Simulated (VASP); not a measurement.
The system is SiC.

```
CELL_PARAMETERS angstrom
0.00000 2.17805 2.17805
2.17805 0.00000 2.17805
2.17805 2.17805 0.00000
ATOMIC_POSITIONS crystal
Si 0.00000 0.00000 0.00000
C 0.25000 0.25000 0.25000
```

Base run:

- Program: VASP 6.6.1
- Functional: r2SCAN
- Potentials or basis: VASP PAW PBE potentials, release 64 (Si, C)
- Cutoff: 660 eV
- k mesh: 6 × 6 × 6
- Occupations: gaussian, width 0.01 eV
- Spin: no spin polarisation

Its results: band gap on the k mesh 1.72 eV, indirect (least direct gap 5.06 eV); pressure -0.3 GPa.

The run is repeated on the same cell with these changes: functional from r2SCAN to PBE; cutoff from 660 eV to 600 eV. What comes out?

Band gap on the k mesh 1.35 eV, indirect (least direct gap 4.54 eV); pressure 3.4 GPa.

r2SCAN gives the wider gap, since meta-GGAs in the generalised Kohn-Sham scheme recover part of the derivative discontinuity.

Caveats: the PAW data sets were made with another functional, which shifts forces and pressure a little (some runs).

A k mesh can miss the band edges.

Wall times with 2 atoms in the input: PBE single point, 6.4 s; r2SCAN single point, 26 s. They ran on one MPI rank of Intel Xeon Platinum 8259CL (Skylake/Cascade Lake). Launch command: `mpirun -np 1 vasp_std > vasp.out`. The times give a sense of scale, and aren't a controlled comparison. The hosts were shared with other jobs.
